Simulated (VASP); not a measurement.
Wanted: the native input for a VASP 6.6.1 run.

| Item | Value |
| --- | --- |
| Task | single point |
| Functional | PBEsol |
| Potentials or basis | VASP PAW PBE potentials, release 64 (Na_pv, Mg, I) |
| Cutoff | 600 eV |
| k mesh | 4 × 4 × 4 |
| Occupations | gaussian, width 0.05 eV |
| Spin | no spin polarisation |
| Dipole correction | no |
| Further INCAR settings | ALGO = Normal; EDIFF = 1e-06; NBANDS = 23 |

The structure of NaMgI3 lies in POSCAR:

```
NaMgI3
1.0
    5.8214350543      0.0000000000      0.0000000000
    0.0000000000      5.8214350543      0.0000000000
    0.0000000000      0.0000000000      5.8214350543
Na Mg I
1 1 3
Direct
    0.0000000000      0.0000000000      0.0000000000
    0.5000000000      0.5000000000      0.5000000000
    0.5000000000      0.5000000000      0.0000000000
    0.5000000000      0.0000000000      0.5000000000
    0.0000000000      0.5000000000      0.5000000000
```

These files were run (other wordings do the same):

INCAR

```
ALGO = Normal
EDIFF = 1E-6
ENCUT = 600
GGA = PS
GGA_COMPAT = False
ISIF = 2
ISMEAR = 0
LASPH = True
LCHARG = False
LREAL = False
LWAVE = False
NBANDS = 23
NELM = 120
PREC = Accurate
SIGMA = 0.05
```

KPOINTS

```
k-points
0
Gamma
  4 4 4
```

Potentials or basis: VASP PAW PBE potentials, release 64 (Na_pv, Mg, I).

The run is started by

```sh
$ cat potpaw_PBE.64/Na_pv/POTCAR potpaw_PBE.64/Mg/POTCAR potpaw_PBE.64/I/POTCAR > POTCAR
$ mpirun -np 1 vasp_std > vasp.out
```

Results of the run:

The pressure is -1.0 GPa and the band gap on the k mesh is 1.13 eV (least direct gap 1.67 eV).

Caveat: the PAW data sets were made with another functional, which shifts forces and pressure a little; spin-orbit coupling is left out, which moves the levels of the heavy elements.

It took 45 s on 1 thread of Intel Xeon 8481C, on a shared host, peak memory 0.35 GiB.
